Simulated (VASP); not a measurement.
# As (R-3m) in VASP: single point with r2SCAN

Aim: the single point of As with r2SCAN.

All numbers are computed with VASP 6.6.1; they aren't measurements. Logs are shortened: lines on timing, memory, paths and dates and some standing lists are left out, and cuts for length are marked.

### Step 1. The cell of the first run

It takes space group R-3m (No. 166, trigonal). Conventional cell: a = 3.760 Å, b = 3.760 Å, c = 10.441 Å, α = 90.00°, β = 90.00°, γ = 120.00°. As (site symmetry 3m) has 6 As at 2.52 to 3.10 Å within 3.3 Å.

### Step 2. Single point, r2SCAN

The input, POSCAR:

```
As
1.0
    1.8798500000      1.0853319035      3.4804000000
   -1.8798500000      1.0853319035      3.4804000000
    0.0000000000     -2.1706638071      3.4804000000
As
2
Direct
    0.2276400000      0.2276400000      0.2276400000
    0.7723600000      0.7723600000      0.7723600000
```

The input, INCAR.step1:

```
SYSTEM = As
PREC = Accurate ; ENCUT = 550
ISMEAR = 0 ; SIGMA = 0.1
LREAL = .False. ; LASPH = .True.
NELM = 120 ; NBANDS = 12
GGA = PE ; ALGO = Normal
EDIFF = 1E-5 ; LWAVE = .True.
LCHARG = .False. ; GGA_COMPAT = .False.
```

The input, INCAR.step2:

```
SYSTEM = As
PREC = Accurate ; ENCUT = 550
EDIFF = 1E-6 ; ISMEAR = 0
SIGMA = 0.1 ; LREAL = .False.
LASPH = .True. ; NELM = 120
ALGO = Normal ; ISIF = 2
LWAVE = .False. ; LCHARG = .True.
METAGGA = R2SCAN ; LMIXTAU = .True.
LELF = .True. ; LVHAR = .True.
NBANDS = 12 ; ISTART = 1
GGA_COMPAT = .False.
```

The input, KPOINTS:

```
regular mesh
0
Gamma
  6 6 6
  0 0 0
```

Potentials or basis: VASP PAW PBE potentials, release 64 (As).

The run is started by

```bash
$ cat potpaw_PBE.64/As/POTCAR > POTCAR
$ cp INCAR.step1 INCAR
$ mpirun -np 1 vasp_std > vasp.out
$ cp INCAR.step2 INCAR
$ mpirun -np 1 vasp_std > vasp.out
```

OUTCAR:

```text
SYSTEM = As
   PREC = Accurate
   ENCUT = 550
   EDIFF = 1E-6
   ISMEAR = 0
   LREAL = .False.
   LASPH = .True.
   NELM = 120
   ISIF = 2
   METAGGA = R2SCAN
   ISTART = 1

 ion  position               nearest neighbor table
   1  0.228  0.228  0.228-   2 2.52   2 2.52   2 2.52
   2  0.772  0.772  0.772-   1 2.52   1 2.52   1 2.52

  LATTYP: Found a trigonal (rhomboedric) cell.
 ALAT       =     4.1018246578
 COS(alpha) =     0.5799294783

  Lattice vectors:

 A1 = (   1.8798500000,   1.0853319035,   3.4804000000)
 A2 = (  -1.8798500000,   1.0853319035,   3.4804000000)
 A3 = (   0.0000000000,  -2.1706638071,   3.4804000000)

Analysis of symmetry for initial positions (statically):
=====================================================================
 Subroutine PRICEL returns:
 Original cell was already a primitive cell.

 Routine SETGRP: Setting up the symmetry group for a
 trigonal (rhombohedral) supercell.

 Subroutine GETGRP returns: Found 12 space group operations
 (whereof 12 operations were pure point group operations)
 out of a pool of 12 trial point group operations.

The static configuration has the point symmetry D_3d.

Analysis of symmetry for dynamics (positions and initial velocities):
=====================================================================
 Subroutine PRICEL returns:
 Original cell was already a primitive cell.

 Routine SETGRP: Setting up the symmetry group for a
 trigonal (rhombohedral) supercell.

 Subroutine GETGRP returns: Found 12 space group operations
 (whereof 12 operations were pure point group operations)
 out of a pool of 12 trial point group operations.

The dynamic configuration has the point symmetry D_3d.

 Subroutine INISYM returns: Found 12 space group operations
 (whereof 12 operations are pure point group operations),
 and found     1 'primitive' translations

----------------------------------------------------------------------------------------

                                     Primitive cell

  volume of cell :      42.6056

  direct lattice vectors                    reciprocal lattice vectors
     1.879850000  1.085331903  3.480400000     0.265978669  0.153562856  0.095774432
    -1.879850000  1.085331903  3.480400000    -0.265978669  0.153562856  0.095774432
     0.000000000 -2.170663807  3.480400000     0.000000000 -0.307125712  0.095774432

  length of vectors
     4.101824658  4.101824658  4.101824658     0.321712519  0.321712519  0.321712519

  position of ions in fractional coordinates (direct lattice)
     0.227640000  0.227640000  0.227640000
     0.772360000  0.772360000  0.772360000

  ion indices of the primitive-cell ions
   primitive index   ion index
                 1           1
                 2           2

----------------------------------------------------------------------------------------

 KPOINTS: regular mesh

Automatic generation of k-mesh.
 Grid dimensions read from file:
 generate k-points for:    6    6    6

 Generating k-lattice:

  Cartesian coordinates                     Fractional coordinates (reciprocal lattice)
     0.044329778  0.025593809  0.015962405     0.166666667  0.000000000  0.000000000
    -0.044329778  0.025593809  0.015962405     0.000000000  0.166666667  0.000000000
     0.000000000 -0.051187619  0.015962405    -0.000000000 -0.000000000  0.166666667

  Length of vectors
     0.053618753  0.053618753  0.053618753

  Shift w.r.t. Gamma in fractional coordinates (k-lattice)
     0.000000000  0.000000000  0.000000000

 Subroutine IBZKPT returns following result:
 ===========================================

 Found     32 irreducible k-points:

 Following reciprocal coordinates:
            Coordinates               Weight
  0.000000  0.000000  0.000000      1.000000
  0.166667  0.000000  0.000000      6.000000
  0.333333 -0.000000  0.000000      6.000000
  0.500000 -0.000000  0.000000      3.000000
  0.166667  0.166667 -0.000000      6.000000
  0.333333  0.166667  0.000000     12.000000
[... 16 lines left out ...]
  0.500000  0.500000  0.166667      6.000000
 -0.333333  0.500000  0.166667     12.000000
 [... further k-points ...]
   k-points           NKPTS =     32   k-points in BZ     NKDIM =     32   number of bands    NBANDS=     12
   number of dos      NEDOS =    301   number of ions     NIONS =      2
   total plane-waves  NPLWV =  32768
   dimension x,y,z NGX =    32 NGY =   32 NGZ =   32
   dimension x,y,z NGXF=    64 NGYF=   64 NGZF=   64
   ions per type =               2
   NGX,Y,Z   is equivalent  to a cutoff of  12.97, 12.97, 12.97 a.u.
   NGXF,Y,Z  is equivalent  to a cutoff of  25.94, 25.94, 25.94 a.u.
 SYSTEM =  As
   PREC   = accura    normal or accurate (medium, high low for compatibility)
   ISTART =      1    job   : 0-new  1-cont  2-samecut
   ICHARG =      0    charge: 1-file 2-atom 10-const
   ISPIN  =      1    spin polarized calculation?
   LNONCOLLINEAR =      F non collinear calculations
   LSORBIT =      F    spin-orbit coupling
   LASPH  =      T    aspherical Exc in radial PAW
   ENCUT  =  550.0 eV  40.42 Ry    6.36 a.u.   7.84  7.84  7.84*2*pi/ulx,y,z
   NELM   =    120;   NELMIN=  2; NELMDL=  0     # of ELM steps
   EDIFF  = 0.1E-05   stopping-criterion for ELM
   LREAL  =      F    real-space projection
   EDIFFG = 0.1E-04   stopping-criterion for IOM
   NSW    =      0    number of steps for IOM
   IBRION =     -1    ionic relax: 0-MD 1-quasi-New 2-CG
   NFREE  =      0    steps in history (QN), initial steepest desc. (CG)
   ISIF   =      2    stress and relaxation
   ISYM   =      2    0-nonsym 1-usesym 2-fastsym
   POTIM  = 0.5000    time-step for ionic-motion
   TEBEG  =    0.0;   TEEND  =   0.0 temperature during run
   PSTRESS=    0.0 pullay stress
   NELECT =      10.0000    total number of electrons
   NUPDOWN=      -1.0000    fix difference up-down
   EMIN   =  10.00;   EMAX   =-10.00  energy-range for DOS
   EFERMI =   0.00;   METHOD = LEGACY
   ISMEAR =     0;   SIGMA  =   0.10  broadening in eV -4-tet -1-fermi 0-gaus
   EFERMI_NEDOS =   21; number of points for ismear=-14 and -15
   IALGO  =     38    algorithm
   IMIX   =      4    mixing-type and parameters
     AMIX     =   0.40;   BMIX     =  1.00
     AMIX_MAG =   1.60;   BMIX_MAG =  1.00
  volume/ion in A,a.u.               =      21.30       143.76
  Fermi-wavevector in a.u.,A,eV,Ry     =   1.009840  1.908322 13.874919  1.019778
  Thomas-Fermi vector in A             =   2.142793
   LORBIT       =      0    0 simple, 1 ext, 2 COOP (PROOUT), +10 PAW based schemes
   METAGGA = R2SCAN    functional components
   LHFCALC =     F    Hartree Fock is set to
   AEXX    =    0.0000 exact exchange contribution
   IVDW    =     0    specifies the selected vdW correction
   LEPSILON=     F    determine dielectric tensor
   LRPA    =     F    only Hartree local field effects (RPA)
 non-spin polarized calculation
 Gauss-broadening in eV      SIGMA  =   0.10
  energy-cutoff  :      550.00
  volume of cell :       42.61
 maximum number of plane-waves:      1262
   NGX = 15   NGY = 15   NGZ = 15

 number of electron      10.0000000 magnetization

 Free energy of the ion-electron system (eV)
  ---------------------------------------------------
  ext. energy  EPLUGINS =         0.00000000
  ---------------------------------------------------
  free energy    TOTEN  =       -29.40662337 eV

  energy without entropy =      -29.40504670  energy(sigma->0) =      -29.40583503

 E-fermi :   5.5236     XC(G=0): -10.4674

 val. band max:        5.5234254302   @ k =   0.3333   0.1667   0.1667
 cond. band min:       5.8655090348   @ k =   0.5000  -0.0000   0.0000
 fundamental gap:      0.3420836047
 Fermi energy:         5.5235566038

 k-point     1 :       0.0000    0.0000    0.0000
  band No.  band energies     occupation
      1     -10.3529      2.00000
      2      -0.4192      2.00000
      3       2.7172      2.00000
      4       3.2226      2.00000
      5       3.2226      2.00000
      6       7.3647      0.00000
      7       8.5351      0.00000
      8       8.5351      0.00000
      9      12.6579      0.00000
     10      12.6579      0.00000
     11      13.1656      0.00000
     12      14.5966      0.00000

 k-point     2 :       0.1667    0.0000    0.0000
  band No.  band energies     occupation
      1      -9.9613      2.00000
      2      -1.7650      2.00000
      3       2.6493      2.00000
      4       2.9862      2.00000
      5       3.4785      2.00000
      6       7.4474      0.00000
      7       8.0471      0.00000
      8       8.1107      0.00000
      9      11.5673      0.00000
     10      12.3334      0.00000
     11      12.7676      0.00000
     12      16.7540      0.00000

 k-point     3 :       0.3333   -0.0000    0.0000
  band No.  band energies     occupation
      1      -8.8188      2.00000
      2      -4.2888      2.00000
      3       2.4673      2.00000
      4       2.6065      2.00000
      5       4.2920      2.00000
      6       6.2283      0.00000
      7       6.7284      0.00000
      8       7.1704      0.00000
      9      12.7726      0.00000
     10      13.9149      0.00000
     11      14.9269      0.00000
     12      18.5608      0.00000
[... 286 lines left out ...]
 k-point    23 :       0.5000    0.5000    0.1667
  band No.  band energies     occupation
      1      -7.9672      2.00000
      2      -4.3788      2.00000
      3      -0.9247      2.00000
      4       1.4079      2.00000
      5       2.1483      2.00000
      6       7.9116      0.00000
      7      10.0255      0.00000
      8      11.9766      0.00000
      9      12.2393      0.00000
     10      17.0450      0.00000
     11      17.5062      0.00000
     12      17.8182      0.00000

 k-point    24 :      -0.3333    0.5000    0.1667
  band No.  band energies     occupation
      1      -7.1504      2.00000
      2      -5.2057      2.00000
      3      -0.9764      2.00000
      4       0.0498      2.00000
      5       3.0972      2.00000
      6       7.8661      0.00000
      7       9.6206      0.00000
      8      12.3441      0.00000
      9      12.5287      0.00000
     10      14.6415      0.00000
     11      17.9664      0.00000
     12      19.1576      0.00000

 [... further k-points ...]

------------------------ aborting loop because EDIFF is reached ----------------------------------------

  FORCE on cell =-STRESS in cart. coord.  units (eV):
  Direction    XX          YY          ZZ          XY          YZ          ZX
  --------------------------------------------------------------------------------------
  -------------------------------------------------------------------------------------
  Total        0.5229136      0.5229136      0.3667228     -0.0000000     -0.0000000      0.0000000
  in kB       19.6641109     19.6641109     13.7905739     -0.0000000     -0.0000000      0.0000000
  external PRESSURE =      17.7062652 kB  Pullay stress =       0.0000000 kB

 VOLUME and BASIS-vectors are now :
 -----------------------------------------------------------------------------
  energy-cutoff  :      550.00
  volume of cell :       42.61
      direct lattice vectors                 reciprocal lattice vectors
     1.879850000  1.085331903  3.480400000     0.265978669  0.153562856  0.095774432
    -1.879850000  1.085331903  3.480400000    -0.265978669  0.153562856  0.095774432
     0.000000000 -2.170663807  3.480400000     0.000000000 -0.307125712  0.095774432

 POSITION                                       TOTAL-FORCE (eV/Angst)
 -----------------------------------------------------------------------------------
      0.00000     -0.00000      2.37683         0.000000      0.000000     -0.143985
      0.00000     -0.00000      8.06437         0.000000     -0.000000      0.143985
 -----------------------------------------------------------------------------------
    total drift:                               -0.000000     -0.000000      0.000000

  FREE ENERGIE OF THE ION-ELECTRON SYSTEM (eV)
  ---------------------------------------------------
  free  energy   TOTEN  =       -29.4066233652 eV

  energy  without entropy=      -29.4050466955  energy(sigma->0) =      -29.40583503
```

Wall time 48 s (1 thread of Intel Xeon 8481C, shared host); peak memory 0.19 GiB.

Results:

```
Free energy            : -29.4066 eV
Pressure               : 1.8 GPa
Largest force          : 0.144 eV/Å
Band gap on the k mesh : zero (bands 5 and 6 overlap by 0.21 eV)
```

Forces in eV/Å, atoms in the order of the input:
```
As   0.000  0.000 -0.144
As   0.000  0.000  0.144
```

Caveat: the PAW data sets were made with another functional, which shifts forces and pressure a little.

The gap in the log of VASP goes by the Fermi energy; the results here count the filled bands.